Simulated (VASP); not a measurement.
## AlGaN2: single point with PBE+D3(BJ)

The system is AlGaN2, a sheet with vacuum.

```
CELL_PARAMETERS angstrom
3.56081 0.00000 0.00000
0.00000 3.56081 0.00000
0.00000 0.00000 27.00000
ATOMIC_POSITIONS crystal
Al 0.00000 0.50000 0.33476
Al 0.50000 0.00000 0.37979
Ga 0.50000 0.50000 0.61962
Ga 0.00000 0.00000 0.66488
N 0.00000 0.50000 0.26669
N 0.50000 0.00000 0.44786
N 0.50000 0.50000 0.55119
N 0.00000 0.00000 0.73331
```

```yaml
Program: VASP 6.6.1
Task: single point
Functional: PBE
Dispersion: D3(BJ)
Potentials_or_basis: VASP PAW PBE potentials, release 64 (Al, Ga_d, N)
Cutoff: 520 eV
k_mesh: 6 × 6 × 1
Occupations: gaussian, width 0.1 eV
Spin: collinear spin, ferromagnetic start
Starting_moments: "[0.0, 0.0, 0.0, 0.0, 1.0, 1.0, 1.0, 1.0] μB"
Dipole_correction: yes
Further_INCAR_settings: ALGO = Normal; EDIFF = 1e-06; NBANDS = 40; NELMDL = -8
```

```json
{"Largest force": "0.678 eV/Å", "Net moment": "7.43 μB per cell", "Site moments": "Al +0.00; Ga +0.03; N +1.19, +1.21 (each value once) μB", "Valence electrons inside the program's atomic spheres": "Al 0.81; Ga 11.66; N 3.42, 3.40 (each value once)", "Dispersion energy per atom": "-0.116 eV"}
```

Forces on the atoms (eV/Å):
```
Al   0.000  0.000  0.245
Al   0.000  0.000 -0.198
Ga   0.000  0.000  0.678
Ga   0.000  0.000 -0.676
N    0.000  0.000 -0.410
N    0.000  0.000  0.429
N    0.000  0.000 -0.660
N    0.000  0.000  0.593
```

Levels at points of the mesh, in eV from the Fermi level:
Spin up:
```csv
k point,band 26,band 27,band 28,band 29,band 30,band 31,band 32,band 33,band 34,band 35
"(0.00, 0.00, 0.00)",-1.48,-1.47,-1.37,2.05,3.02,3.02,3.04,3.20,3.20,4.22
"(0.50, 0.00, 0.00)",-1.41,-1.40,-1.37,-1.31,-1.14,4.49,4.49,4.90,4.94,5.42
"(0.00, 0.50, 0.00)",-1.46,-1.41,-1.39,-1.24,-1.23,4.49,4.50,4.90,4.91,5.42
"(0.50, 0.50, 0.00)",-2.33,-0.74,-0.71,-0.53,-0.49,-0.47,-0.41,-0.39,-0.31,6.06
```
Spin down:
```
           k point  band 20  band 21  band 22  band 23  band 24  band 25
(0.00, 0.00, 0.00)    -0.17     0.92     0.92     1.15     1.15     1.52
(0.50, 0.00, 0.00)    -1.20    -0.88    -0.75     0.49     0.54     0.74
(0.00, 0.50, 0.00)    -1.23    -0.91    -0.85     0.50     0.51     0.77
(0.50, 0.50, 0.00)    -2.21    -2.00    -1.98     0.08     0.11     0.22
```

Wall time 26 min on 1 thread of Intel Xeon 8259CL, with other jobs on the host, peak memory 0.73 GiB.
